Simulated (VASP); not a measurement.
Here is a VASP 6.6.1 calculation.

The input INCAR:

```
  PREC = Accurate
  ENCUT = 600
  EDIFF = 1E-6
  ISMEAR = 0
  SIGMA = 0.2
  LREAL = F
  LASPH = T
  NELM = 120
  ALGO = Normal
  ISIF = 2
  LWAVE = F
  LCHARG = T
  GGA = PE
  LELF = T
  LVHAR = T
  NBANDS = 38
  GGA_COMPAT = F
```

The input KPOINTS:

```
Automatic mesh
0
Gamma
  4 4 4
```

POSCAR

```
CaTaO6
1.0
    3.1956883614      1.8450315368      2.5300322483
   -3.1956883614      1.8450315368      2.5300322483
    0.0000000000     -3.6900630703      2.5300322507
Ca Ta O
1 1 6
Direct
    0.5000000000      0.5000000000      0.5000000000
    0.0000000000      0.0000000000      0.0000000000
    0.8239568555      0.1760431445      0.5000000000
    0.5000000000      0.8239568555      0.1760431445
    0.1760431445      0.5000000000      0.8239568555
    0.0472686831      0.9527313169      0.5000000000
    0.5000000000      0.0472686831      0.9527313169
    0.9527313169      0.5000000000      0.0472686831
```

Potentials or basis: VASP PAW PBE potentials, release 64 (Ca_sv, Ta_pv, O).

Launch:

```bash
$ cat potpaw_PBE.64/Ca_sv/POTCAR potpaw_PBE.64/Ta_pv/POTCAR potpaw_PBE.64/O/POTCAR > POTCAR
$ mpirun -np 1 vasp_std > vasp.out
```

(1) What does it give for the pressure?

(2) Predict the largest force.

(3) Predict the band gap on the k mesh.

Results:

(1) 1.0 GPa.

(2) 0.262 eV/Å.

(3) zero (an odd number of electrons rules out a gap without spin polarisation).

Caveat: spin-orbit coupling is left out, which moves the levels of the heavy elements; an odd number of electrons without spin polarisation forces a metal; a magnetic or distorted state may lie lower.

The PBE single point behind this (8 atoms in its input) needed 86 s of wall time on one MPI rank of Intel Xeon 8481C. The host was shared with other jobs, which can slow a run.
